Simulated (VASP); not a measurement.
A run of VASP 6.6.1:

File INCAR:

```
PREC     = Accurate       # precision mode
ENCUT    = 520            # plane-wave cutoff, eV
EDIFF    = 1E-6           # SCF threshold, eV
ISMEAR   = 1              # smearing method
SIGMA    = 0.1            # smearing width, eV
LREAL    = False          # projectors in reciprocal space
LASPH    = True           # aspherical terms in the spheres
NELM     = 100            # most SCF steps
ALGO     = Fast           # electronic algorithm
ISIF     = 2              # what is computed and relaxed
LWAVE    = False          # write WAVECAR
LCHARG   = False          # write CHGCAR
GGA      = PE             # functional
NBANDS   = 42             # bands
```

Contents of KPOINTS:

```
regular mesh
0
Gamma
  21 21 5
```

File POSCAR:

```
Os
1.0
    2.7517245238      0.0000000000      0.0000000000
   -1.3758622619      2.3830633419      0.0000000000
    0.0000000000      0.0000000000     17.4175088985
Os
8
Direct
    0.0000000000      0.0000000000      0.0015879383
    0.3333333333      0.6666666667      0.1250000000
    0.0000000000      0.0000000000      0.2484120617
    0.3333333333      0.6666666667      0.3750000000
    0.6666666667      0.3333333333      0.5015879383
    0.3333333333      0.6666666667      0.6250000000
    0.6666666667      0.3333333333      0.7484120617
    0.3333333333      0.6666666667      0.8750000000
```

Potentials or basis: VASP PAW PBE potentials, release 64 (Os).

Launch:

```console
$ cat potpaw_PBE.64/Os/POTCAR > POTCAR
$ mpirun -np 1 vasp_std > vasp.out
```

Hardware: 1 thread of Intel(R) Xeon(R) 6975P-C (Granite Rapids) (shared host).

Problem. How long does it take, and how much memory?

Solution. Wall time 11 min on 1 thread of Intel(R) Xeon(R) 6975P-C (Granite Rapids), with other jobs on the host, peak memory 0.55 GiB. Counts: scf iterations 19, k points 144.
